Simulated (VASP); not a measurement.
# Fe (P6_3/mmc) in VASP: notebook

The runs below take Fe through relaxation of shape and atoms at fixed volume, with PBE.

Program: VASP 6.6.1. These are calculated values, not measurements. Logs are shortened: lines on timing, memory, paths and dates and some standing lists are left out, and cuts for length are marked.

### Step 1. The cell of the first run

Symmetry: P6_3/mmc, No. 194, hexagonal system. The conventional cell has a = 2.485 Å, b = 2.485 Å, c = 3.928 Å, α = 90.00°, β = 90.00°, γ = 120.00°. Within 3.2 Å of Fe (site symmetry -6m2) lie 12 Fe at 2.43 to 2.49 Å.

This isn't the form of Fe at room conditions, which is bcc.

### Step 2. Relaxation of shape and atoms at fixed volume, PBE (10.50 Å³/atom)

The input, INCAR:

```
  PREC = Accurate
  ENCUT = 600
  EDIFF = 1E-6
  ISMEAR = 0
  SIGMA = 0.1
  LREAL = False
  LASPH = True
  NELM = 60
  ALGO = Normal
  ISIF = 4
  LWAVE = False
  LCHARG = False
  GGA = PE
  IBRION = 2
  NSW = 50
  EDIFFG = -0.01
```

The input, KPOINTS:

```
regular mesh
0
Gamma
  21 21 12
```

The input, POSCAR:

```
Fe
1.0
    2.4850021622      0.0000000000      0.0000000000
   -1.2425010811      2.1520750009      0.0000000000
    0.0000000000      0.0000000000      3.9284664266
Fe
2
Direct
    0.3333333333      0.6666666667      0.2500000000
    0.6666666667      0.3333333333      0.7500000000
```

Potentials or basis: VASP PAW PBE potentials, release 64 (Fe).

The run is started by

```bash
$ cat potpaw_PBE.64/Fe/POTCAR > POTCAR
$ mpirun -np 1 vasp_std > vasp.out
```

OUTCAR:

```text
PREC = Accurate
   ENCUT = 600
   EDIFF = 1E-6
   ISMEAR = 0
   LREAL = False
   LASPH = True
   NELM = 60
   ISIF = 4
   GGA = PE
   IBRION = 2
   NSW = 50
   EDIFFG = -0.01

 ion  position               nearest neighbor table
   1  0.333  0.667  0.250-   2 2.43   2 2.43   2 2.43   2 2.43   2 2.43   2 2.43
   2  0.667  0.333  0.750-   1 2.43   1 2.43   1 2.43   1 2.43   1 2.43   1 2.43

  LATTYP: Found a hexagonal cell.
 ALAT       =     2.4850021622
 C/A-ratio  =     1.5808704259

  Lattice vectors:

 A1 = (   2.4850021622,   0.0000000000,   0.0000000000)
 A2 = (  -1.2425010811,   2.1520750009,   0.0000000000)
 A3 = (   0.0000000000,   0.0000000000,   3.9284664266)

Analysis of symmetry for initial positions (statically):
=====================================================================
 Subroutine PRICEL returns:
 Original cell was already a primitive cell.

 Routine SETGRP: Setting up the symmetry group for a
 hexagonal supercell.

 Subroutine GETGRP returns: Found 24 space group operations
 (whereof 12 operations were pure point group operations)
 out of a pool of 24 trial point group operations.

The static configuration has the point symmetry D_3d.
 The point group associated with its full space group is D_6h.

Analysis of symmetry for dynamics (positions and initial velocities):
=====================================================================
 Subroutine PRICEL returns:
 Original cell was already a primitive cell.

 Routine SETGRP: Setting up the symmetry group for a
 hexagonal supercell.

 Subroutine GETGRP returns: Found 24 space group operations
 (whereof 12 operations were pure point group operations)
 out of a pool of 24 trial point group operations.

The dynamic configuration has the point symmetry D_3d.
 The point group associated with its full space group is D_6h.

 Subroutine INISYM returns: Found 24 space group operations
 (whereof 12 operations are pure point group operations),
 and found     1 'primitive' translations

----------------------------------------------------------------------------------------

                                     Primitive cell

  volume of cell :      21.0091

  direct lattice vectors                    reciprocal lattice vectors
     2.485002162  0.000000000  0.000000000     0.402414137  0.232333910  0.000000000
    -1.242501081  2.152075001  0.000000000     0.000000000  0.464667820  0.000000000
     0.000000000  0.000000000  3.928466427     0.000000000  0.000000000  0.254552258

  length of vectors
     2.485002162  2.485002162  3.928466427     0.464667820  0.464667820  0.254552258

  position of ions in fractional coordinates (direct lattice)
     0.333333333  0.666666667  0.250000000
     0.666666667  0.333333333  0.750000000

  ion indices of the primitive-cell ions
   primitive index   ion index
                 1           1
                 2           2

----------------------------------------------------------------------------------------

 KPOINTS: regular mesh

Automatic generation of k-mesh.
 Grid dimensions read from file:
 generate k-points for:   21   21   12

 Generating k-lattice:

  Cartesian coordinates                     Fractional coordinates (reciprocal lattice)
     0.019162578  0.011063520  0.000000000     0.047619048  0.000000000  0.000000000
     0.000000000  0.022127039  0.000000000     0.000000000  0.047619048  0.000000000
     0.000000000  0.000000000  0.021212688     0.000000000  0.000000000  0.083333333

  Length of vectors
     0.022127039  0.022127039  0.021212688

  Shift w.r.t. Gamma in fractional coordinates (k-lattice)
     0.000000000  0.000000000  0.000000000

 Subroutine IBZKPT returns following result:
 ===========================================
[... 62 lines left out ...]
   EFERMI =   0.00;   METHOD = LEGACY
   ISMEAR =     0;   SIGMA  =   0.10  broadening in eV -4-tet -1-fermi 0-gaus
   EFERMI_NEDOS =   21; number of points for ismear=-14 and -15
   IALGO  =     38    algorithm
   IMIX   =      4    mixing-type and parameters
     AMIX     =   0.40;   BMIX     =  1.00
     AMIX_MAG =   1.60;   BMIX_MAG =  1.00
  volume/ion in A,a.u.               =      10.50        70.89
  Fermi-wavevector in a.u.,A,eV,Ry     =   1.495016  2.825170 30.410000  2.235072
  Thomas-Fermi vector in A             =   2.607215
   LORBIT       =      0    0 simple, 1 ext, 2 COOP (PROOUT), +10 PAW based schemes
   GGA     = PE    functional components
   LHFCALC =     F    Hartree Fock is set to
   AEXX    =    0.0000 exact exchange contribution
   IVDW    =     0    specifies the selected vdW correction
   LEPSILON=     F    determine dielectric tensor
   LRPA    =     F    only Hartree local field effects (RPA)
 conjugate gradient relaxation of ions
 non-spin polarized calculation
 Gauss-broadening in eV      SIGMA  =   0.10
  energy-cutoff  :      600.00
  volume of cell :       21.01
 maximum number of plane-waves:       732
 NGX is ok and might be reduce to    20
   NGX =  9   NGY =  9   NGZ = 15

--------------------------------------- Ionic step        1  -------------------------------------------

 number of electron      16.0000007 magnetization

 Free energy of the ion-electron system (eV)
  ---------------------------------------------------
  ext. energy  EPLUGINS =         0.00000000
  ---------------------------------------------------
  free energy    TOTEN  =       -16.29403995 eV

  energy without entropy =      -16.27946228  energy(sigma->0) =      -16.28675111

------------------------ aborting loop because EDIFF is reached ----------------------------------------

  FORCE on cell =-STRESS in cart. coord.  units (eV):
  Direction    XX          YY          ZZ          XY          YZ          ZX
  --------------------------------------------------------------------------------------
  -------------------------------------------------------------------------------------
  Total       -1.1076196     -1.1076196     -1.1722730      0.0000000     -0.0000000      0.0000000
  in kB      -84.4683431    -84.4683431    -89.3988893      0.0000000     -0.0000000      0.0000000
  external PRESSURE =     -86.1118585 kB  Pullay stress =       0.0000000 kB

 VOLUME and BASIS-vectors are now :
 -----------------------------------------------------------------------------
  energy-cutoff  :      600.00
  volume of cell :       21.01
      direct lattice vectors                 reciprocal lattice vectors
     2.485002162  0.000000000  0.000000000     0.402414137  0.232333910  0.000000000
    -1.242501081  2.152075001  0.000000000     0.000000000  0.464667820  0.000000000
     0.000000000  0.000000000  3.928466427     0.000000000  0.000000000  0.254552258

 POSITION                                       TOTAL-FORCE (eV/Angst)
 -----------------------------------------------------------------------------------
     -0.00000      1.43472      0.98212        -0.000000      0.000000      0.000000
      1.24250      0.71736      2.94635         0.000000     -0.000000      0.000000
 -----------------------------------------------------------------------------------
    total drift:                               -0.000000      0.000000     -0.000000

  FREE ENERGIE OF THE ION-ELECTRON SYSTEM (eV)
  ---------------------------------------------------
  free  energy   TOTEN  =       -16.2940399497 eV

  energy  without entropy=      -16.2794622791  energy(sigma->0) =      -16.28675111

--------------------------------------- Ionic step        2  -------------------------------------------

 number of electron      16.0000006 magnetization

 Free energy of the ion-electron system (eV)
  ---------------------------------------------------
  ext. energy  EPLUGINS =         0.00000000
  ---------------------------------------------------
  free energy    TOTEN  =       -16.29406531 eV

  energy without entropy =      -16.27949458  energy(sigma->0) =      -16.28677994

 E-fermi :   6.5577     XC(G=0): -13.6152

 val. band max:        6.5574616856   @ k =   0.1429   0.1429   0.0833
 cond. band min:       6.5598826792   @ k =   0.4286   0.0000   0.2500
 fundamental gap:      0.0024209935
 Fermi energy:         6.5577180887

 k-point     1 :       0.0000    0.0000    0.0000
  band No.  band energies     occupation
      1      -2.1725      2.00000
      2       1.8156      2.00000
      3       4.9851      2.00000
      4       4.9851      2.00000
      5       5.1164      2.00000
      6       5.4302      2.00000
      7       5.4302      2.00000
      8       5.7456      2.00000
      9       5.7456      2.00000
     10       7.1200      0.00000
     11       7.2387      0.00000
     12       7.2387      0.00000
[... 331 lines left out ...]
 k-point    24 :       0.1905    0.0952    0.0000
  band No.  band energies     occupation
      1      -0.0691      2.00000
      2       2.8073      2.00000
      3       3.7661      2.00000
      4       3.8861      2.00000
      5       5.0014      2.00000
      6       5.0810      2.00000
      7       5.5884      2.00000
      8       5.9737      2.00000
      9       6.1747      2.00000
     10       6.5759      0.79675
     11       7.4396      0.00000
     12      12.3683      0.00000

 [... further k-points ...]

------------------------ aborting loop because EDIFF is reached ----------------------------------------

  FORCE on cell =-STRESS in cart. coord.  units (eV):
  Direction    XX          YY          ZZ          XY          YZ          ZX
  --------------------------------------------------------------------------------------
  -------------------------------------------------------------------------------------
  Total       -1.1309285     -1.1309285     -1.1168666      0.0000000     -0.0000000      0.0000000
  in kB      -86.2459089    -86.2459089    -85.1735327      0.0000000     -0.0000000      0.0000000
  external PRESSURE =     -85.8884502 kB  Pullay stress =       0.0000000 kB

 VOLUME and BASIS-vectors are now :
 -----------------------------------------------------------------------------
  energy-cutoff  :      600.00
  volume of cell :       21.01
      direct lattice vectors                 reciprocal lattice vectors
     2.486294644  0.000000000  0.000000000     0.402204945  0.232213133  0.000000000
    -1.243147322  2.153194323 -0.000000000    -0.000000000  0.464426266  0.000000000
     0.000000000 -0.000000000  3.924383122    -0.000000000  0.000000000  0.254817119

 POSITION                                       TOTAL-FORCE (eV/Angst)
 -----------------------------------------------------------------------------------
     -0.00000      1.43546      0.98110         0.000000     -0.000000      0.000000
      1.24315      0.71773      2.94329        -0.000000      0.000000      0.000000
 -----------------------------------------------------------------------------------
    total drift:                               -0.000000      0.000000     -0.000000

  FREE ENERGIE OF THE ION-ELECTRON SYSTEM (eV)
  ---------------------------------------------------
  free  energy   TOTEN  =       -16.2940653052 eV

  energy  without entropy=      -16.2794945825  energy(sigma->0) =      -16.28677994

 reached required accuracy - stopping structural energy minimisation
```

It took 39 s on 1 thread of Intel Xeon 6975P-C (Granite Rapids), shared host; peak memory 0.22 GiB.

Results:

```
Free energy               : -16.2941 eV
Energy gained by relaxing : 0.0 meV/atom
Ionic steps               : 2
Pressure after relaxing   : -8.6 GPa
Band gap on the k mesh    : zero (bands 8 and 9 overlap by 1.79 eV)
```

Final structure:
```
Fe
1.0
     2.48629    0.00000    0.00000
    -1.24315    2.15319    0.00000
     0.00000    0.00000    3.92438
Fe
2
Cartesian
  0.0000 1.4355 0.9811
  1.2431 0.7177 2.9433
```

Caveat: the run has no spin polarisation. Spin polarisation is off, so any magnetic state and its effect on volume and gap are missing.

### Step 3. Relaxation of shape and atoms at fixed volume, PBE (10.81 Å³/atom)

This run uses another cell than the first one, of 10.81 Å³/atom.

The input, INCAR:

```
SYSTEM = Fe
ALGO     = Fast           ! electronic algorithm
EDIFF    = 1E-6           ! SCF threshold, eV
EDIFFG   = -0.01          ! ionic threshold
ENCUT    = 600            ! plane-wave cutoff, eV
GGA      = PE             ! functional
IBRION   = 2              ! ionic algorithm
ISIF     = 4              ! what is computed and relaxed
ISMEAR   = 0              ! smearing method
LASPH    = .TRUE.         ! aspherical terms in the spheres
LCHARG   = .FALSE.        ! write CHGCAR
LREAL    = .FALSE.        ! projectors in reciprocal space
LWAVE    = .FALSE.        ! write WAVECAR
NELM     = 80             ! most SCF steps
NSW      = 50             ! ionic steps
PREC     = Accurate       ! precision mode
SIGMA    = 0.1            ! smearing width, eV
```

The input, KPOINTS:

```
k-points
0
G
  21 21 12
  0 0 0
```

The input, POSCAR:

```
Fe
1.0
    2.5095949370      0.0000000000      0.0000000000
   -1.2547974685      2.1733729686      0.0000000000
    0.0000000000      0.0000000000      3.9640394632
Fe
2
Direct
    0.3333333333      0.6666666667      0.2500000000
    0.6666666667      0.3333333333      0.7500000000
```

Potentials or basis: VASP PAW PBE potentials, release 64 (Fe).

The run is started by

```bash
$ cat potpaw_PBE.64/Fe/POTCAR > POTCAR
$ mpirun -np 1 vasp_std > vasp.out
```

It took 47 s on 1 thread of Intel Xeon 6975P-C (Granite Rapids), shared host; peak memory 0.21 GiB.

It converged, with:

* Free energy: -16.2484 eV
* Energy gained by relaxing: 0.0 meV/atom
* Ionic steps: 2
* Pressure after relaxing: -15.2 GPa
* Band gap on the k mesh: zero (bands 8 and 9 overlap by 1.72 eV)

Final structure:
```
CELL_PARAMETERS angstrom
2.51085 0.00000 0.00000
-1.25542 2.17446 0.00000
0.00000 0.00000 3.96008
ATOMIC_POSITIONS crystal
Fe 0.33333 0.66667 0.25000
Fe 0.66667 0.33333 0.75000
```

Levels at points of the mesh, in eV from the Fermi level:
```csv
k point,band 5,band 6,band 7,band 8,band 9,band 10,band 11,band 12
"(0.00, 0.00, 0.00)",-1.38,-1.08,-1.08,-0.78,-0.78,0.57,0.65,0.65
"(0.00, 0.00, 0.50)",-1.62,-1.62,-1.62,-1.62,0.29,0.29,0.29,0.29
```

Caveat: the run has no spin polarisation.

(Part 1 of 2 ends here.)
